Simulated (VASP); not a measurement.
# La2VO4 (I4/mmm) in VASP: settings compared, part 2 of 2

VASP 6.6.1.

### Step 3. Single point, RPBE

Contents of INCAR:

```
SYSTEM = La2VO4
PREC     = Accurate       ! precision mode
ENCUT    = 520            ! plane-wave cutoff, eV
EDIFF    = 1E-6           ! SCF threshold, eV
ISMEAR   = -1             ! smearing method
SIGMA    = 0.1            ! smearing width, eV
LREAL    = .FALSE.        ! projectors in reciprocal space
LASPH    = .TRUE.         ! aspherical terms in the spheres
NELM     = 100            ! most SCF steps
ALGO     = Normal         ! electronic algorithm
ISIF     = 2              ! what is computed and relaxed
LWAVE    = .FALSE.        ! write WAVECAR
LCHARG   = .FALSE.        ! write CHGCAR
GGA      = RP             ! functional
NBANDS   = 38             ! bands
NELECT   = 57.0
```

Contents of KPOINTS:

```
Automatic mesh
0
G
  5 5 5
  0 0 0
```

Contents of POSCAR:

```
La2VO4
1.0
    0.0000000000      3.9710753400      0.0000000000
    3.9710753400      0.0000000000      0.0000000000
    1.9855376700      1.9855376700     -6.4970518200
La V O
2 1 4
Direct
    0.3625000000      0.3625000000      0.2750000000
    0.6375000000      0.6375000000      0.7250000000
    0.0000000000      0.0000000000      0.0000000000
    0.5000000000      0.0000000000      0.0000000000
    0.0000000000      0.5000000000      0.0000000000
    0.1797000000      0.1797000000      0.6406000000
    0.8203000000      0.8203000000      0.3594000000
```

Potentials or basis: VASP PAW PBE potentials, release 64 (La, V_sv, O).

The run is started by

```bash
$ cat potpaw_PBE.64/La/POTCAR potpaw_PBE.64/V_sv/POTCAR potpaw_PBE.64/O/POTCAR > POTCAR
$ mpirun -np 1 vasp_std > vasp.out
```

OUTCAR:

```text
SYSTEM = La2VO4
   PREC = Accurate
   ENCUT = 520
   EDIFF = 1E-6
   ISMEAR = -1
   LREAL = .FALSE.
   LASPH = .TRUE.
   NELM = 100
   ISIF = 2
   GGA = RP
   NELECT = 57.0

 ion  position               nearest neighbor table
   1  0.362  0.362  0.275-   6 2.38   5 2.67   4 2.67   4 2.67   5 2.67   2 3.57
   2  0.638  0.638  0.725-   7 2.38   5 2.67   4 2.67   4 2.67   5 2.67   1 3.57
   3  0.000  0.000  0.000-   4 1.99   5 1.99   5 1.99   4 1.99   6 2.34   7 2.34
   4  0.500  0.000  0.000-   3 1.99   3 1.99   1 2.67   2 2.67   1 2.67   2 2.67
   5  0.000  0.500  0.000-   3 1.99   3 1.99   1 2.67   2 2.67   2 2.67   1 2.67
   6  0.180  0.180  0.641-   3 2.34   1 2.38
   7  0.820  0.820  0.359-   3 2.34   2 2.38

  LATTYP: Found a body centered tetragonal cell.
 ALAT       =     3.9710753400
 C/A-ratio  =     3.2721876387

  Lattice vectors:

 A1 = (  -1.9855376700,   1.9855376700,   6.4970518200)
 A2 = (   1.9855376700,  -1.9855376700,   6.4970518200)
 A3 = (   1.9855376700,   1.9855376700,  -6.4970518200)

[... 178 lines left out ...]

 val. band max:        7.3299721885   @ k =  -0.4000   0.0000   0.2000
 cond. band min:       7.3913625748   @ k =   0.0000   0.0000   0.4000
 fundamental gap:      0.0613903864
 Fermi energy:         7.3365206771

 k-point     1 :       0.0000    0.0000    0.0000
  band No.  band energies     occupation
      1     -58.5558      2.00000
      2     -32.2989      2.00000
      3     -32.2989      2.00000
      4     -32.1713      2.00000
      5     -23.6827      2.00000
      6     -23.5387      2.00000
[... 727 lines left out ...]
     37      11.1521      0.00000
     38      11.1638      0.00000

------------------------ aborting loop because EDIFF is reached ----------------------------------------

  FORCE on cell =-STRESS in cart. coord.  units (eV):
  Direction    XX          YY          ZZ          XY          YZ          ZX
  --------------------------------------------------------------------------------------
  -------------------------------------------------------------------------------------
  Total      -26.9551226    -26.9551226    -28.5071041      0.0000000      0.0000000      0.0000000
  in kB     -421.5210918   -421.5210918   -445.7907992      0.0000000      0.0000000      0.0000000
  external PRESSURE =    -429.6109943 kB  Pullay stress =       0.0000000 kB

 VOLUME and BASIS-vectors are now :
 -----------------------------------------------------------------------------
  energy-cutoff  :      520.00
  volume of cell :      102.45
      direct lattice vectors                 reciprocal lattice vectors
     0.000000000  3.971075340  0.000000000     0.000000000  0.251820959  0.076957982
     3.971075340  0.000000000  0.000000000     0.251820959  0.000000000  0.076957982
     1.985537670  1.985537670 -6.497051820     0.000000000  0.000000000 -0.153915965

 POSITION                                       TOTAL-FORCE (eV/Angst)
 -----------------------------------------------------------------------------------
      1.98554      1.98554     -1.78669         0.000000      0.000000     -2.503287
      3.97108      3.97108     -4.71036        -0.000000     -0.000000      2.503287
      0.00000      0.00000      0.00000         0.000000      0.000000      0.000000
      0.00000      1.98554      0.00000        -0.000000     -0.000000      0.000000
      1.98554      0.00000      0.00000        -0.000000     -0.000000      0.000000
      1.98554      1.98554     -4.16201         0.000000      0.000000     -2.383346
      3.97108      3.97108     -2.33504        -0.000000     -0.000000      2.383346
 -----------------------------------------------------------------------------------
    total drift:                               -0.000000     -0.000000      0.000000

  FREE ENERGIE OF THE ION-ELECTRON SYSTEM (eV)
  ---------------------------------------------------
  free  energy   TOTEN  =       -72.9387968005 eV

  energy  without entropy=      -72.8207377493  energy(sigma->0) =      -72.87976727
```

OSZICAR:

```text
N       E                     dE             d eps       ncg     rms          rms(c)
DAV:   1     0.722484257012E+03    0.72248E+03   -0.23483E+04  1528   0.227E+03
DAV:   2     0.127644108201E+03   -0.59484E+03   -0.55081E+03  1576   0.442E+02
DAV:   3    -0.568750838936E+02   -0.18452E+03   -0.17836E+03  2112   0.221E+02
[... 11 lines left out ...]
DAV:  15    -0.729392828661E+02    0.33452E-03   -0.56625E-03  2336   0.509E-01    0.258E-01
DAV:  16    -0.729387732443E+02    0.50962E-03   -0.18011E-03  2272   0.257E-01    0.783E-02
DAV:  17    -0.729388438668E+02   -0.70623E-04   -0.32479E-04  2408   0.126E-01    0.832E-02
DAV:  18    -0.729387976799E+02    0.46187E-04   -0.15701E-04  2064   0.823E-02    0.215E-02
DAV:  19    -0.729387964395E+02    0.12404E-05   -0.37263E-05  2432   0.400E-02    0.767E-03
DAV:  20    -0.729387968005E+02   -0.36102E-06   -0.85143E-06  1888   0.192E-02
   1 F= -.72938797E+02 E0= -.72879767E+02  d E =-.118059E+00
```

stdout:

```text
POSCAR found type information on POSCAR LaV O
 POSCAR found :  3 types and       7 ions
 scaLAPACK will be used
 -----------------------------------------------------------------------------
|                                                                             |
|                                                                             |
|     You enforced a specific xc type in the INCAR file but a different       |
|     I HOPE YOU KNOW WHAT YOU ARE DOING!                                     |
|                                                                             |
 -----------------------------------------------------------------------------

 LDA part: xc-table for (Slater+PW92), standard interpolation
 POSCAR, INCAR and KPOINTS ok, starting setup
 FFT: planning ... GRIDC
 FFT: planning ... GRID_SOFT
 FFT: planning ... GRID
 WAVECAR not read
 entering main loop
 the old and the new charge density differ
 old charge density:    59.00000 new   57.00000
    0.284E+01
```

Run time: 2.1 min. Hardware: 1 thread of Intel Xeon Platinum 8488C (Sapphire Rapids), shared host; peak memory 0.25 GiB.

What came out:

```yaml
Free_energy: -72.9388 eV
Largest_force: 2.503 eV/Å
```

Forces in eV/Å, atoms in the order of the input:
```
La   0.000  0.000 -2.503
La   0.000  0.000  2.503
V    0.000  0.000  0.000
O    0.000  0.000  0.000
O    0.000  0.000  0.000
O    0.000  0.000 -2.383
O    0.000  0.000  2.383
```

Caveat: the cell carries a net charge on a neutralising background, which shifts energy and pressure; the cell is charged against a uniform background, so pressure and absolute levels hang on convention; the PAW data sets were made with another functional, which shifts forces and pressure a little; spin-orbit coupling is left out, which moves the levels of the heavy elements; an odd number of electrons without spin polarisation forces a metal; a magnetic or distorted state may lie lower; the run has no spin polarisation; semilocal functionals often make such compounds metallic where correlation or magnetic order opens a gap, which also shifts bond lengths.

### Step 4. Single point, r2SCAN+U

POSCAR is that of step 3.

Contents of INCAR.step1:

```
ALGO = Normal
EDIFF = 1E-4
ENCUT = 520
GGA = PE
ISMEAR = -1
LASPH = T
LCHARG = F
LDAU = T
LDAUJ = 0 0 0
LDAUL = 3 -1 -1
LDAUTYPE = 2
LDAUU = 4 0 0
LMAXMIX = 6
LREAL = F
LWAVE = T
NBANDS = 38
NELECT = 57.0
NELM = 150
PREC = Accurate
SIGMA = 0.1
```

Contents of INCAR.step2:

```
ALGO = Normal
EDIFF = 1E-7
ENCUT = 520
ISIF = 2
ISMEAR = -1
ISTART = 1
LASPH = T
LCHARG = F
LDAU = T
LDAUJ = 0 0 0
LDAUL = 3 -1 -1
LDAUPRINT = 1
LDAUTYPE = 2
LDAUU = 4 0 0
LMAXMIX = 6
LMIXTAU = T
LREAL = F
LWAVE = F
METAGGA = R2SCAN
NBANDS = 38
NELECT = 57.0
NELM = 150
PREC = Accurate
SIGMA = 0.1
```

Contents of KPOINTS:

```
k-points
0
Gamma
  5 5 5
```

The run is started by

```bash
$ cat potpaw_PBE.64/La/POTCAR potpaw_PBE.64/V_sv/POTCAR potpaw_PBE.64/O/POTCAR > POTCAR
$ cp INCAR.step1 INCAR
$ mpirun -np 1 vasp_std > vasp.out
$ cp INCAR.step2 INCAR
$ mpirun -np 1 vasp_std > vasp.out
```

Wall time 9.1 min (1 thread of Intel Xeon Platinum 8488C (Sapphire Rapids), shared host); peak memory 0.26 GiB.

Results (log left out):

* Free energy: -135.9194 eV
* Largest force: 2.887 eV/Å

Forces on the atoms (eV/Å):
```
La   0.000  0.000 -2.502
La   0.000  0.000  2.502
V    0.000  0.000  0.000
O    0.000  0.000  0.000
O    0.000  0.000  0.000
O    0.000  0.000 -2.887
O    0.000  0.000  2.887
```

Levels at points of the mesh, in eV from the Fermi level:
```tsv
k point	band 25	band 26	band 27	band 28	band 29	band 30	band 31	band 32
(0.00, 0.00, 0.00)	-1.97	-1.33	-1.25	-1.25	-0.74	-0.27	-0.27	1.17
```

Eigenvalues of the final occupation matrices:
```tsv
site	spin	trace	eigenvalues
site 1 f	1	0.05	0.00 0.00 0.00 0.01 0.01 0.01 0.01
site 1 f	2	0.05	0.00 0.00 0.00 0.01 0.01 0.01 0.01
site 2 f	1	0.05	0.00 0.00 0.00 0.01 0.01 0.01 0.01
site 2 f	2	0.05	0.00 0.00 0.00 0.01 0.01 0.01 0.01
```

Caveat: the cell carries a net charge on a neutralising background, which shifts energy and pressure; the cell is charged against a uniform background, so pressure and absolute levels hang on convention; the PAW data sets were made with another functional, which shifts forces and pressure a little; spin-orbit coupling is left out, which moves the levels of the heavy elements; an odd number of electrons without spin polarisation forces a metal; a magnetic or distorted state may lie lower; the run has no spin polarisation; U without spin polarisation on a metal has little footing.
